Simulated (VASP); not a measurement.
# CoSn (P6/mmm) in VASP: a series of runs

CoSn is run at these levels: PBEsol; tasks: single point.

Program: VASP 6.6.1. These are calculated values, not measurements. Logs are shortened: lines on timing, memory, paths and dates and some standing lists are left out, and cuts for length are marked.

### Step 1. The cell of the first run

It takes space group P6/mmm (No. 191, hexagonal). The conventional cell has a = 5.246 Å, b = 5.246 Å, c = 4.188 Å, α = 90.00°, β = 90.00°, γ = 120.00°. Within 3.5 Å of Sn (site symmetry 6/mmm) lie 6 Co at 2.62 Å. Within 3.4 Å of Sn (site symmetry -6m2) lie 6 Co at 2.58 Å and 3 Sn at 3.03 Å. Within 3.4 Å of Co (site symmetry mmm) lie 6 Sn at 2.58 to 2.62 Å and 4 Co at 2.62 Å.

### Step 2. Single point, PBEsol, collinear spin, ferromagnetic start

File INCAR:

```
PREC     = Accurate       # precision mode
ENCUT    = 520            # plane-wave cutoff, eV
EDIFF    = 1E-6           # SCF threshold, eV
ISMEAR   = -1             # smearing method
SIGMA    = 0.05           # smearing width, eV
LREAL    = F              # projectors in reciprocal space
LASPH    = T              # aspherical terms in the spheres
NELM     = 150            # most SCF steps
ALGO     = Normal         # electronic algorithm
ISIF     = 2              # what is computed and relaxed
LWAVE    = F              # write WAVECAR
LCHARG   = T              # write CHGCAR
ISPIN    = 2              # spin polarisation
MAGMOM   = 0 0 0 1.5 1.5 1.5 # initial moments
LORBIT   = 11             # projections on sites
NUPDOWN  = 4.5            # fixed moment
LMAXMIX  = 4              # l up to which the mixer works
GGA      = PS             # functional
LELF     = T              # ELF
LVHAR    = T            
NBANDS   = 48             # bands
```

File KPOINTS:

```
regular mesh
0
Gamma
  5 5 6
```

File POSCAR:

```
CoSn
1.0
    5.2460399276      0.0000000000      0.0000000000
   -2.6230199638      4.5432038466      0.0000000000
    0.0000000000      0.0000000000      4.1875903000
Sn Co
3 3
Direct
    0.0000000000      0.0000000000      0.0000000000
    0.3333333333      0.6666666667      0.5000000000
    0.6666666667      0.3333333333      0.5000000000
    0.5000000000      0.0000000000      0.0000000000
    0.5000000000      0.5000000000      0.0000000000
    0.0000000000      0.5000000000      0.0000000000
```

Potentials or basis: VASP PAW PBE potentials, release 64 (Sn_d, Co).

The run is started by

```bash
$ cat potpaw_PBE.64/Sn_d/POTCAR potpaw_PBE.64/Co/POTCAR > POTCAR
$ mpirun -np 1 vasp_std > vasp.out
```

OUTCAR:

```text
PREC = Accurate
   ENCUT = 520
   EDIFF = 1E-6
   ISMEAR = -1
   LREAL = F
   LASPH = T
   NELM = 150
   ISIF = 2
   ISPIN = 2
   LORBIT = 11
   NUPDOWN = 4.5
   GGA = PS

 ion  position               nearest neighbor table
   1  0.000  0.000  0.000-   4 2.62   4 2.62   6 2.62   6 2.62   5 2.62   5 2.62   3 3.68   3 3.68
                             2 3.68   2 3.68   2 3.68   3 3.68   2 3.68   3 3.68   2 3.68   3 3.68
   2  0.333  0.667  0.500-   6 2.58   6 2.58   4 2.58   4 2.58   5 2.58   5 2.58   3 3.03   3 3.03
                             3 3.03   1 3.68   1 3.68   1 3.68   1 3.68   1 3.68   1 3.68
   3  0.667  0.333  0.500-   6 2.58   6 2.58   4 2.58   4 2.58   5 2.58   5 2.58   2 3.03   2 3.03
                             2 3.03   1 3.68   1 3.68   1 3.68   1 3.68   1 3.68   1 3.68
   4  0.500  0.000  0.000-   2 2.58   3 2.58   2 2.58   3 2.58   1 2.62   1 2.62   6 2.62   5 2.62
                             5 2.62   6 2.62
   5  0.500  0.500  0.000-   2 2.58   3 2.58   2 2.58   3 2.58   6 2.62   6 2.62   1 2.62   4 2.62
                             4 2.62   1 2.62
   6  0.000  0.500  0.000-   2 2.58   3 2.58   2 2.58   3 2.58   5 2.62   5 2.62   1 2.62   1 2.62
                             4 2.62   4 2.62

  LATTYP: Found a hexagonal cell.
 ALAT       =     5.2460399276
 C/A-ratio  =     0.7982383584

  Lattice vectors:

 A1 = (   5.2460399276,   0.0000000000,   0.0000000000)
 A2 = (  -2.6230199638,   4.5432038466,   0.0000000000)
 A3 = (   0.0000000000,   0.0000000000,   4.1875903000)

Analysis of symmetry for initial positions (statically):
=====================================================================
 Subroutine PRICEL returns:
 Original cell was already a primitive cell.

 Routine SETGRP: Setting up the symmetry group for a
 hexagonal supercell.

 Subroutine GETGRP returns: Found 24 space group operations
 (whereof 24 operations were pure point group operations)
 out of a pool of 24 trial point group operations.

The static configuration has the point symmetry D_6h.

Analysis of symmetry for dynamics (positions and initial velocities):
=====================================================================
 Subroutine PRICEL returns:
 Original cell was already a primitive cell.

 Routine SETGRP: Setting up the symmetry group for a
 hexagonal supercell.

 Subroutine GETGRP returns: Found 24 space group operations
 (whereof 24 operations were pure point group operations)
 out of a pool of 24 trial point group operations.

The dynamic configuration has the point symmetry D_6h.

Analysis of structural, dynamic, and magnetic symmetry:
=====================================================================
 Subroutine PRICEL returns:
 Original cell was already a primitive cell.

 Routine SETGRP: Setting up the symmetry group for a
 hexagonal supercell.

 Subroutine GETGRP returns: Found 24 space group operations
 (whereof 24 operations were pure point group operations)
 out of a pool of 24 trial point group operations.

The overall configuration has the point symmetry D_6h.

 Subroutine INISYM returns: Found 24 space group operations
 (whereof 24 operations are pure point group operations),
 and found     1 'primitive' translations

----------------------------------------------------------------------------------------

                                     Primitive cell

  volume of cell :      99.8063

  direct lattice vectors                    reciprocal lattice vectors
     5.246039928  0.000000000  0.000000000     0.190619975  0.110054494  0.000000000
    -2.623019964  4.543203847  0.000000000     0.000000000  0.220108988  0.000000000
     0.000000000  0.000000000  4.187590300     0.000000000  0.000000000  0.238800821

  length of vectors
     5.246039928  5.246039928  4.187590300     0.220108988  0.220108988  0.238800821

  position of ions in fractional coordinates (direct lattice)
     0.000000000  0.000000000  0.000000000
     0.333333333  0.666666667  0.500000000
     0.666666667  0.333333333  0.500000000
     0.500000000  0.000000000  0.000000000
     0.500000000  0.500000000  0.000000000
     0.000000000  0.500000000  0.000000000

  ion indices of the primitive-cell ions
   primitive index   ion index
                 1           1
                 2           2
                 3           3
                 4           4
                 5           5
                 6           6

----------------------------------------------------------------------------------------

 KPOINTS: regular mesh

Automatic generation of k-mesh.
 Grid dimensions read from file:
 generate k-points for:    5    5    6

 Generating k-lattice:

  Cartesian coordinates                     Fractional coordinates (reciprocal lattice)
     0.038123995  0.022010899  0.000000000     0.200000000  0.000000000  0.000000000
     0.000000000  0.044021798  0.000000000     0.000000000  0.200000000  0.000000000
     0.000000000  0.000000000  0.039800137     0.000000000  0.000000000  0.166666667

  Length of vectors
     0.044021798  0.044021798  0.039800137

  Shift w.r.t. Gamma in fractional coordinates (k-lattice)
     0.000000000  0.000000000  0.000000000

 Subroutine IBZKPT returns following result:
 ===========================================

 Found     20 irreducible k-points:

 Following reciprocal coordinates:
            Coordinates               Weight
  0.000000  0.000000  0.000000      1.000000
  0.200000  0.000000  0.000000      6.000000
  0.400000  0.000000  0.000000      6.000000
  0.200000  0.200000  0.000000      6.000000
  0.400000  0.200000  0.000000      6.000000
  0.000000  0.000000  0.166667      2.000000
[... 12 lines left out ...]
  0.200000  0.200000  0.500000      6.000000
  0.400000  0.200000  0.500000      6.000000
   k-points           NKPTS =     20   k-points in BZ     NKDIM =     20   number of bands    NBANDS=     48
   number of dos      NEDOS =    301   number of ions     NIONS =      6
   total plane-waves  NPLWV =  51200
   dimension x,y,z NGX =    40 NGY =   40 NGZ =   32
   dimension x,y,z NGXF=    80 NGYF=   80 NGZF=   64
   ions per type =               3   3
   NGX,Y,Z   is equivalent  to a cutoff of  12.68, 12.68, 12.70 a.u.
   NGXF,Y,Z  is equivalent  to a cutoff of  25.35, 25.35, 25.41 a.u.
 SYSTEM =  unknown system
   PREC   = accura    normal or accurate (medium, high low for compatibility)
   ISTART =      0    job   : 0-new  1-cont  2-samecut
   ICHARG =      2    charge: 1-file 2-atom 10-const
   ISPIN  =      2    spin polarized calculation?
   LNONCOLLINEAR =      F non collinear calculations
   LSORBIT =      F    spin-orbit coupling
   LASPH  =      T    aspherical Exc in radial PAW
   ENCUT  =  520.0 eV  38.22 Ry    6.18 a.u.   9.75  9.75  7.79*2*pi/ulx,y,z
   NELM   =    150;   NELMIN=  2; NELMDL= -5     # of ELM steps
   EDIFF  = 0.1E-05   stopping-criterion for ELM
   LREAL  =      F    real-space projection
   EDIFFG = 0.1E-04   stopping-criterion for IOM
   NSW    =      0    number of steps for IOM
   IBRION =     -1    ionic relax: 0-MD 1-quasi-New 2-CG
   NFREE  =      0    steps in history (QN), initial steepest desc. (CG)
   ISIF   =      2    stress and relaxation
   ISYM   =      2    0-nonsym 1-usesym 2-fastsym
   POTIM  = 0.5000    time-step for ionic-motion
   TEBEG  =    0.0;   TEEND  =   0.0 temperature during run
   PSTRESS=    0.0 pullay stress
   NELECT =      69.0000    total number of electrons
   NUPDOWN=       4.5000    fix difference up-down
   EMIN   =  10.00;   EMAX   =-10.00  energy-range for DOS
   EFERMI =   0.00;   METHOD = LEGACY
   ISMEAR =    -1;   SIGMA  =   0.05  broadening in eV -4-tet -1-fermi 0-gaus
   EFERMI_NEDOS =   21; number of points for ismear=-14 and -15
   IALGO  =     38    algorithm
   IMIX   =      4    mixing-type and parameters
     AMIX     =   0.40;   BMIX     =  1.00
     AMIX_MAG =   1.60;   BMIX_MAG =  1.00
  volume/ion in A,a.u.               =      16.63       112.25
  Fermi-wavevector in a.u.,A,eV,Ry     =   1.447567  2.735504 28.510312  2.095449
  Thomas-Fermi vector in A             =   2.565507
   LORBIT       =     11    0 simple, 1 ext, 2 COOP (PROOUT), +10 PAW based schemes
   GGA     = PS    functional components
   LHFCALC =     F    Hartree Fock is set to
   AEXX    =    0.0000 exact exchange contribution
   IVDW    =     0    specifies the selected vdW correction
   LEPSILON=     F    determine dielectric tensor
   LRPA    =     F    only Hartree local field effects (RPA)
 spin polarized calculation
  energy-cutoff  :      520.00
  volume of cell :       99.81
 maximum number of plane-waves:      2705
 NGX is ok and might be reduce to    40

 number of electron      69.0000006 magnetization       4.5000003

 Free energy of the ion-electron system (eV)
  ---------------------------------------------------
  ext. energy  EPLUGINS =         0.00000000
  ---------------------------------------------------
  free energy    TOTEN  =       -35.96889599 eV

  energy without entropy =      -35.88601576  energy(sigma->0) =      -35.92745587

 E-fermi :   9.8210     XC(G=0): -12.0301

 val. band max:       10.6132191099   @ k =   0.2000   0.0000   0.1667
 cond. band min:       9.8276956879   @ k =   0.2000   0.0000   0.1667
 fundamental gap:     -0.7855234220
 Fermi energy:        10.6422057308

 spin component 1

 k-point     1 :       0.0000    0.0000    0.0000
  band No.  band energies     occupation
      1     -11.1976      1.00000
      2     -11.1976      1.00000
      3     -11.1781      1.00000
      4     -11.1196      1.00000
      5     -11.1194      1.00000
      6     -11.1194      1.00000
[... 38 lines left out ...]
     45      16.4943      0.00000
     46      16.4968      0.00000
[... 889 lines left out ...]
      5     -11.1254      1.00000
      6     -11.1013      1.00000
[... 38 lines left out ...]
     45      18.5412      0.00000
     46      18.8732      0.00000
 Fermi energy:         9.8209894246

 spin component 2

 k-point     1 :       0.0000    0.0000    0.0000
  band No.  band energies     occupation
      1     -11.1769      1.00000
      2     -11.1769      1.00000
      3     -11.1528      1.00000
      4     -11.1090      1.00000
      5     -11.1090      1.00000
      6     -11.0817      1.00000
[... 38 lines left out ...]
     45      16.6841      0.00000
     46      17.0488      0.00000
[... 889 lines left out ...]
      5     -11.0952      1.00000
      6     -11.0695      1.00000
[... 38 lines left out ...]
     45      18.9033      0.00000
     46      19.2078      0.00000
 [bands above 46 left out]

------------------------ aborting loop because EDIFF is reached ----------------------------------------

  FORCE on cell =-STRESS in cart. coord.  units (eV):
  Direction    XX          YY          ZZ          XY          YZ          ZX
  --------------------------------------------------------------------------------------
  -------------------------------------------------------------------------------------
  Total        1.5389470      1.5389470      3.1373987      0.0000000     -0.0000000      0.0000000
  in kB       24.7045099     24.7045099     50.3642411      0.0000000     -0.0000000      0.0000000
  external PRESSURE =      33.2577537 kB  Pullay stress =       0.0000000 kB

 VOLUME and BASIS-vectors are now :
 -----------------------------------------------------------------------------
  energy-cutoff  :      520.00
  volume of cell :       99.81
      direct lattice vectors                 reciprocal lattice vectors
     5.246039928  0.000000000  0.000000000     0.190619975  0.110054494  0.000000000
    -2.623019964  4.543203847  0.000000000     0.000000000  0.220108988  0.000000000
     0.000000000  0.000000000  4.187590300     0.000000000  0.000000000  0.238800821

 POSITION                                       TOTAL-FORCE (eV/Angst)
 -----------------------------------------------------------------------------------
      0.00000      0.00000      0.00000         0.000000      0.000000      0.000000
     -0.00000      3.02880      2.09380        -0.000000      0.000000      0.000000
      2.62302      1.51440      2.09380         0.000000     -0.000000      0.000000
      2.62302      0.00000      0.00000         0.000000      0.000000      0.000000
      1.31151      2.27160      0.00000         0.000000      0.000000      0.000000
     -1.31151      2.27160      0.00000         0.000000      0.000000      0.000000
 -----------------------------------------------------------------------------------
    total drift:                               -0.000000      0.000000     -0.000000

  FREE ENERGIE OF THE ION-ELECTRON SYSTEM (eV)
  ---------------------------------------------------
  free  energy   TOTEN  =       -35.9688959887 eV

  energy  without entropy=      -35.8860157585  energy(sigma->0) =      -35.92745587

 total charge

# of ion       s       p       d       tot
------------------------------------------
    1        1.157   1.183  10.029  12.370
    2        1.133   1.289  10.074  12.496
    3        1.133   1.289  10.074  12.496
    4        0.414   0.493   7.406   8.313
    5        0.414   0.493   7.406   8.313
    6        0.414   0.493   7.406   8.313
--------------------------------------------------
tot          4.665   5.242  52.395  62.301

 magnetization (x)

# of ion       s       p       d       tot
------------------------------------------
    1        0.027   0.072   0.009   0.107
    2        0.015   0.021   0.006   0.042
    3        0.015   0.021   0.006   0.042
    4        0.007   0.018   1.323   1.348
    5        0.007   0.018   1.323   1.348
    6        0.007   0.018   1.323   1.348
--------------------------------------------------
tot          0.077   0.169   3.988   4.234
```

It took 4.5 min on 1 thread of Intel Xeon Platinum 8488C (Sapphire Rapids), shared host; peak memory 0.33 GiB.

Results:

* Free energy: -35.9689 eV
* Pressure: 3.3 GPa
* Net moment: 4.50 μB per cell
* Site moments: Sn +0.11, +0.04 (each value once); Co +1.35 μB
* Valence electrons inside the program's atomic spheres: Sn 12.37, 12.50 (each value once); Co 8.31

Stress tensor (GPa, compression positive):
```
2.47 0.00 0.00
0.00 2.47 0.00
0.00 0.00 5.04
```

Caveat: the cell stands under pressure; the PAW data sets were made with another functional, which shifts forces and pressure a little; spin-orbit coupling is left out, which moves the levels of the heavy elements; the total moment is fixed, so each spin has its own Fermi level and the state may be an excited one.

### Step 3. Single point, PBEsol, collinear spin, ferromagnetic start

File INCAR:

```
PREC = Accurate
ENCUT = 520
EDIFF = 1E-6
ISMEAR = -1
SIGMA = 0.05
LREAL = False
LASPH = True
NELM = 150
ALGO = Normal
ISIF = 2
LWAVE = False
LCHARG = False
ISPIN = 2
MAGMOM = 0 0 0 2 2 2
LORBIT = 11
NUPDOWN = 6.0
LMAXMIX = 4
GGA = PS
NBANDS = 48
```

File KPOINTS:

```
Automatic mesh
0
Gamma
  5 5 6
```

POSCAR is that of step 2.

Potentials or basis: VASP PAW PBE potentials, release 64 (Sn_d, Co).

The run is started by

```bash
$ cat potpaw_PBE.64/Sn_d/POTCAR potpaw_PBE.64/Co/POTCAR > POTCAR
$ mpirun -np 1 vasp_std > vasp.out
```

OUTCAR:

```text
PREC = Accurate
   ENCUT = 520
   EDIFF = 1E-6
   ISMEAR = -1
   LREAL = False
   LASPH = True
   NELM = 150
   ISIF = 2
   ISPIN = 2
   LORBIT = 11
   NUPDOWN = 6.0
   GGA = PS

 ion  position               nearest neighbor table
   1  0.000  0.000  0.000-   4 2.62   4 2.62   6 2.62   6 2.62   5 2.62   5 2.62   3 3.68   3 3.68
                             2 3.68   2 3.68   2 3.68   3 3.68   2 3.68   3 3.68   2 3.68   3 3.68
   2  0.333  0.667  0.500-   6 2.58   6 2.58   4 2.58   4 2.58   5 2.58   5 2.58   3 3.03   3 3.03
                             3 3.03   1 3.68   1 3.68   1 3.68   1 3.68   1 3.68   1 3.68
   3  0.667  0.333  0.500-   6 2.58   6 2.58   4 2.58   4 2.58   5 2.58   5 2.58   2 3.03   2 3.03
                             2 3.03   1 3.68   1 3.68   1 3.68   1 3.68   1 3.68   1 3.68
   4  0.500  0.000  0.000-   2 2.58   3 2.58   2 2.58   3 2.58   1 2.62   1 2.62   6 2.62   5 2.62
                             5 2.62   6 2.62
   5  0.500  0.500  0.000-   2 2.58   3 2.58   2 2.58   3 2.58   6 2.62   6 2.62   1 2.62   4 2.62
[... 2203 lines left out ...]
      1.31151      2.27160      0.00000         0.000000     -0.000000      0.000000
     -1.31151      2.27160      0.00000         0.000000     -0.000000      0.000000
 -----------------------------------------------------------------------------------
    total drift:                               -0.000000      0.000000     -0.000000

  FREE ENERGIE OF THE ION-ELECTRON SYSTEM (eV)
  ---------------------------------------------------
  free  energy   TOTEN  =       -35.0978296314 eV

  energy  without entropy=      -35.0222703919  energy(sigma->0) =      -35.06005001

 total charge

# of ion       s       p       d       tot
------------------------------------------
    1        1.165   1.209  10.025  12.399
    2        1.149   1.297  10.072  12.517
    3        1.149   1.297  10.072  12.517
    4        0.423   0.509   7.348   8.280
    5        0.423   0.509   7.348   8.280
    6        0.423   0.509   7.348   8.280
--------------------------------------------------
tot          4.731   5.328  52.214  62.273

 magnetization (x)

# of ion       s       p       d       tot
------------------------------------------
    1        0.050   0.141   0.015   0.206
    2        0.042   0.070   0.015   0.126
    3        0.042   0.070   0.015   0.126
    4        0.015   0.037   1.645   1.697
    5        0.015   0.037   1.645   1.697
    6        0.015   0.037   1.645   1.697
--------------------------------------------------
tot          0.179   0.390   4.981   5.550
```

stdout:

```text
POSCAR found type information on POSCAR SnCo
 POSCAR found :  2 types and       6 ions
 scaLAPACK will be used
 -----------------------------------------------------------------------------
|                                                                             |
|                                                                             |
|     You enforced a specific xc type in the INCAR file but a different       |
|     I HOPE YOU KNOW WHAT YOU ARE DOING!                                     |
|                                                                             |
 -----------------------------------------------------------------------------

 LDA part: xc-table for (Slater+PW92), standard interpolation
 POSCAR, INCAR and KPOINTS ok, starting setup
 FFT: planning ... GRIDC
 FFT: planning ... GRID_SOFT
 FFT: planning ... GRID
 WAVECAR not read
 entering main loop
```

Wall time 2.9 min (1 thread of Intel Xeon Platinum 8488C (Sapphire Rapids), shared host); peak memory 0.34 GiB.

What came out:

- Free energy: -35.0978 eV
- Pressure: 7.3 GPa
- Net moment: 6.00 μB per cell
- Site moments: Sn +0.21, +0.13 (each value once); Co +1.70 μB
- Valence electrons inside the program's atomic spheres: Sn 12.40, 12.52 (each value once); Co 8.28

Caveat: the stress differs along the axes, from 5 to 12 GPa; the PAW data sets were made with another functional, which shifts forces and pressure a little; spin-orbit coupling is left out, which moves the levels of the heavy elements; the total moment is fixed, so each spin has its own Fermi level and the state may be an excited one.

(Continued in part 2 of 2.)
